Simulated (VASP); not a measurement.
# Mo (P6/mmm) in VASP: further runs, part 2 of 2

VASP 6.6.1.

## (3) Relaxation of cell and atoms, PBE

This run uses another cell than the first one, of 16.04 Å³/atom.

File INCAR:

```
PREC = Accurate
ENCUT = 600
EDIFF = 1E-6
ISMEAR = 0
SIGMA = 0.1
LREAL = F
LASPH = T
NELM = 60
ALGO = Fast
ISIF = 3
LWAVE = F
LCHARG = F
GGA = PE
IBRION = 2
NSW = 100
EDIFFG = -0.01
```

File KPOINTS:

```
Automatic mesh
0
Gamma
  12 12 18
```

File POSCAR:

```
Mo
1.0
    4.6687925106      0.0000000000      0.0000000000
   -2.3343962553      4.0432929192      0.0000000000
    0.0000000000      0.0000000000      2.5488311674
Mo
3
Direct
    0.0000000000      0.0000000000      0.0000000000
    0.3333333333      0.6666666667      0.5000000000
    0.6666666667      0.3333333333      0.5000000000
```

Potentials or basis: VASP PAW PBE potentials, release 64 (Mo_sv).

Run with:

```console
cat potpaw_PBE.64/Mo_sv/POTCAR > POTCAR
mpirun -np 1 vasp_std > vasp.out
```

OUTCAR:

```text
PREC = Accurate
   ENCUT = 600
   EDIFF = 1E-6
   ISMEAR = 0
   LREAL = F
   LASPH = T
   NELM = 60
   ISIF = 3
   GGA = PE
   IBRION = 2
   NSW = 100
   EDIFFG = -0.01

 ion  position               nearest neighbor table
   1  0.000  0.000  0.000-   2 2.98   3 2.98   2 2.98   3 2.98   3 2.98   3 2.98   2 2.98   2 2.98
                             3 2.98   3 2.98   2 2.98   2 2.98
   2  0.333  0.667  0.500-   3 2.70   3 2.70   3 2.70   1 2.98   1 2.98   1 2.98   1 2.98   1 2.98
                             1 2.98
   3  0.667  0.333  0.500-   2 2.70   2 2.70   2 2.70   1 2.98   1 2.98   1 2.98   1 2.98   1 2.98
                             1 2.98

  LATTYP: Found a hexagonal cell.
 ALAT       =     4.6687925106
 C/A-ratio  =     0.5459294157

  Lattice vectors:

 A1 = (   4.6687925106,   0.0000000000,   0.0000000000)
 A2 = (  -2.3343962553,   4.0432929192,   0.0000000000)
 A3 = (   0.0000000000,   0.0000000000,   2.5488311674)

Analysis of symmetry for initial positions (statically):
=====================================================================
 Subroutine PRICEL returns:
 Original cell was already a primitive cell.

 Routine SETGRP: Setting up the symmetry group for a
 hexagonal supercell.

 Subroutine GETGRP returns: Found 24 space group operations
 (whereof 24 operations were pure point group operations)
 out of a pool of 24 trial point group operations.

The static configuration has the point symmetry D_6h.

Analysis of symmetry for dynamics (positions and initial velocities):
=====================================================================
 Subroutine PRICEL returns:
 Original cell was already a primitive cell.

 Routine SETGRP: Setting up the symmetry group for a
 hexagonal supercell.

 Subroutine GETGRP returns: Found 24 space group operations
[... 126 lines left out ...]
  volume/ion in A,a.u.               =      16.04       108.23
  Fermi-wavevector in a.u.,A,eV,Ry     =   1.564580  2.956627 33.305826  2.447909
  Thomas-Fermi vector in A             =   2.667182
   LORBIT       =      0    0 simple, 1 ext, 2 COOP (PROOUT), +10 PAW based schemes
   GGA     = PE    functional components
   LHFCALC =     F    Hartree Fock is set to
   AEXX    =    0.0000 exact exchange contribution
   IVDW    =     0    specifies the selected vdW correction
   LEPSILON=     F    determine dielectric tensor
   LRPA    =     F    only Hartree local field effects (RPA)
 conjugate gradient relaxation of ions
 non-spin polarized calculation
 RMM-DIIS sequential band-by-band and
 Gauss-broadening in eV      SIGMA  =   0.10
  energy-cutoff  :      600.00
  volume of cell :       48.12
 maximum number of plane-waves:      1636
 NGX is ok and might be reduce to    40

--------------------------------------- Ionic step        1  -------------------------------------------

 number of electron      42.0000000 magnetization

 Free energy of the ion-electron system (eV)
  ---------------------------------------------------
  ext. energy  EPLUGINS =         0.00000000
  ---------------------------------------------------
  free energy    TOTEN  =       -31.60383216 eV

  energy without entropy =      -31.58114163  energy(sigma->0) =      -31.59248690

------------------------ aborting loop because EDIFF is reached ----------------------------------------

  FORCE on cell =-STRESS in cart. coord.  units (eV):
  Direction    XX          YY          ZZ          XY          YZ          ZX
  --------------------------------------------------------------------------------------
  -------------------------------------------------------------------------------------
  Total        0.3009701      0.3009701      0.8294692      0.0000000     -0.0000000     -0.0000000
  in kB       10.0219697     10.0219697     27.6204021      0.0000000     -0.0000000     -0.0000000
  external PRESSURE =      15.8881139 kB  Pullay stress =       0.0000000 kB
[... 172 lines left out ...]
--------------------------------------- Ionic step        6  -------------------------------------------

 number of electron      41.9999997 magnetization

 Free energy of the ion-electron system (eV)
  ---------------------------------------------------
  ext. energy  EPLUGINS =         0.00000000
  ---------------------------------------------------
  free energy    TOTEN  =       -31.60603105 eV

  energy without entropy =      -31.58301721  energy(sigma->0) =      -31.59452413

 E-fermi :  11.9004     XC(G=0): -13.1794

 val. band max:       11.8978508268   @ k =   0.1667   0.1667   0.1667
 cond. band min:      11.9021860099   @ k =   0.1667   0.0833   0.3889
 fundamental gap:      0.0043351832
 Fermi energy:        11.9004075764

 k-point     1 :       0.0000    0.0000    0.0000
  band No.  band energies     occupation
      1     -49.1542      2.00000
      2     -48.9511      2.00000
      3     -48.7973      2.00000
      4     -23.3291      2.00000
      5     -23.3291      2.00000
      6     -23.2964      2.00000
[... 661 lines left out ...]
     24      13.2489      0.00000
     25      14.5890      0.00000

 [... further k-points ...]
[... 5 lines left out ...]
  --------------------------------------------------------------------------------------
  -------------------------------------------------------------------------------------
  Total        0.0014968      0.0014968      0.0113549      0.0000000      0.0000000      0.0000000
  in kB        0.0495432      0.0495432      0.3758327      0.0000000      0.0000000      0.0000000
  external PRESSURE =       0.1583064 kB  Pullay stress =       0.0000000 kB
[... 18 lines left out ...]
  FREE ENERGIE OF THE ION-ELECTRON SYSTEM (eV)
  ---------------------------------------------------
  free  energy   TOTEN  =       -31.6060310497 eV

  energy  without entropy=      -31.5830172063  energy(sigma->0) =      -31.59452413

 reached required accuracy - stopping structural energy minimisation
```

OSZICAR:

```text
N       E                     dE             d eps       ncg     rms          rms(c)
DAV:   1     0.512220674851E+03    0.51222E+03   -0.28066E+04  9500   0.196E+03
DAV:   2    -0.161926547645E+02   -0.52841E+03   -0.52372E+03 10595   0.561E+02
DAV:   3    -0.331487872611E+02   -0.16956E+02   -0.16447E+02 12728   0.890E+01
[... 55 lines left out ...]
RMM:   2    -0.316060813049E+02    0.30222E-03   -0.46370E-04  9686   0.172E-01    0.437E-02
RMM:   3    -0.316060308673E+02    0.50438E-04   -0.22264E-04  9614   0.106E-01    0.268E-02
RMM:   4    -0.316060325635E+02   -0.16962E-05   -0.37234E-05 10634   0.396E-02    0.168E-02
RMM:   5    -0.316060307573E+02    0.18062E-05   -0.85509E-06  7989   0.187E-02    0.383E-03
RMM:   6    -0.316060310497E+02   -0.29236E-06   -0.35715E-06  6254   0.124E-02
   6 F= -.31606031E+02 E0= -.31594524E+02  d E =-.117439E-03
```

CONTCAR:

```text
Mo
   1.00000000000000
     4.6715559073298927    0.0000000000000000   -0.0000000000000000
    -2.3357779536649463    4.0456860909688599    0.0000000000000000
    -0.0000000000000000   -0.0000000000000000    2.5612098794377411
  Mo
     3
Direct
     0.0000000000000000    0.0000000000000000    0.0000000000000000
     0.3333333332999970    0.6666666667000030    0.5000000000000000
     0.6666666667000030    0.3333333332999970    0.5000000000000000

  0.00000000E+00  0.00000000E+00  0.00000000E+00
  0.00000000E+00  0.00000000E+00  0.00000000E+00
  0.00000000E+00  0.00000000E+00  0.00000000E+00
```

Wall time 11 min (1 thread of Intel Xeon Platinum 8488C (Sapphire Rapids), shared host); peak memory 0.34 GiB.

What came out:

```
Free energy                           : -31.6060 eV
Relaxed volume                        : 16.14 Å³/atom
Relaxed cell                          : a = 4.672 Å, b = 4.672 Å, c = 2.561 Å, α = 90.00°, β = 90.00°, γ = 120.00°
Space group after relaxing (to 0.1 Å) : P6/mmm (No. 191)
Energy gained by relaxing             : 0.7 meV/atom
Ionic steps                           : 6
Pressure after relaxing               : 0.0 GPa
Band gap on the k mesh                : zero (bands 21 and 22 overlap by 1.40 eV)
```

The path:
```csv
step,energy change (eV),largest force (eV/Å),pressure (GPa),volume (Å³)
1,0.0000,0.0000,1.59,48.12
2,0.0088,0.0000,-3.93,49.23
3,-0.0021,0.0000,-0.15,48.45
4,-0.0021,0.0000,-0.13,48.44
5,-0.0022,0.0000,0.09,48.39
6,-0.0022,0.0000,0.02,48.41
```

Final structure:
```cif
data_structure
_symmetry_space_group_name_H-M 'P 1'
_symmetry_Int_Tables_number 1
_cell_length_a 4.6716
_cell_length_b 4.6716
_cell_length_c 2.5612
_cell_angle_alpha 90.000
_cell_angle_beta 90.000
_cell_angle_gamma 120.000
_cell_volume 48.41
loop_
_atom_site_label
_atom_site_type_symbol
_atom_site_fract_x
_atom_site_fract_y
_atom_site_fract_z
_atom_site_occupancy
Mo1 Mo 0.00000 0.00000 0.00000 1
Mo2 Mo 0.33333 0.66667 0.50000 1
Mo3 Mo 0.66667 0.33333 0.50000 1
```
